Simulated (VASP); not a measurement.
Set up this calculation in VASP 6.6.1, as the native input.

```
Task                   : relaxation of cell and atoms
Functional             : LDA
Potentials or basis    : VASP PAW LDA potentials, release 64 (Si)
Cutoff                 : 500 eV
k mesh                 : 12 × 12 × 12
Occupations            : gaussian, width 0.02 eV
Spin                   : no spin polarisation
Dipole correction      : no
Further INCAR settings : ALGO = Normal; EDIFF = 1e-07; IBRION = 2; EDIFFG = -0.002; NSW = 100; ISIF = 3
```

The structure of Si lies in POSCAR:

```
Si
1.0
    0.0000000000      2.7007329052      2.7007329052
    2.7007329052      0.0000000000      2.7007329052
    2.7007329052      2.7007329052      0.0000000000
Si
2
Direct
    0.0000000000      0.0000000000      0.0000000000
    0.2500000000      0.2500000000      0.2500000000
```

The input as run:

INCAR

```
PREC = Accurate ; ENCUT = 500
EDIFF = 1E-7 ; ISMEAR = 0
SIGMA = 0.02 ; LREAL = F
LASPH = T ; NELM = 120
ALGO = Normal ; ISIF = 3
LWAVE = F ; LCHARG = F
GGA = CA ; IBRION = 2
NSW = 100 ; EDIFFG = -0.002
GGA_COMPAT = F ; NELMIN = 4
```

KPOINTS

```
Automatic mesh
0
Gamma
  12 12 12
```

Potentials or basis: VASP PAW LDA potentials, release 64 (Si).

The run is started by

```bash
$ cat potpaw_LDA.64/Si/POTCAR > POTCAR
$ mpirun -np 1 vasp_std > vasp.out
```

It gave:

```json
{
  "Relaxed volume": "19.71 Å³/atom",
  "Relaxed cell": "a = 3.820 Å, b = 3.820 Å, c = 3.820 Å, α = 60.00°, β = 60.00°, γ = 60.00°",
  "Space group after relaxing (to 0.1 Å)": "Fd-3m (No. 227)",
  "Energy gained by relaxing": "0.0 meV/atom",
  "Ionic steps": "3",
  "Pressure after relaxing": "0.0 GPa",
  "Band gap on the k mesh": "0.44 eV (least direct gap 2.53 eV)"
}
```

Wall time 19 s on 1 thread of Intel Xeon 8481C, with other jobs on the host, peak memory 0.14 GiB.
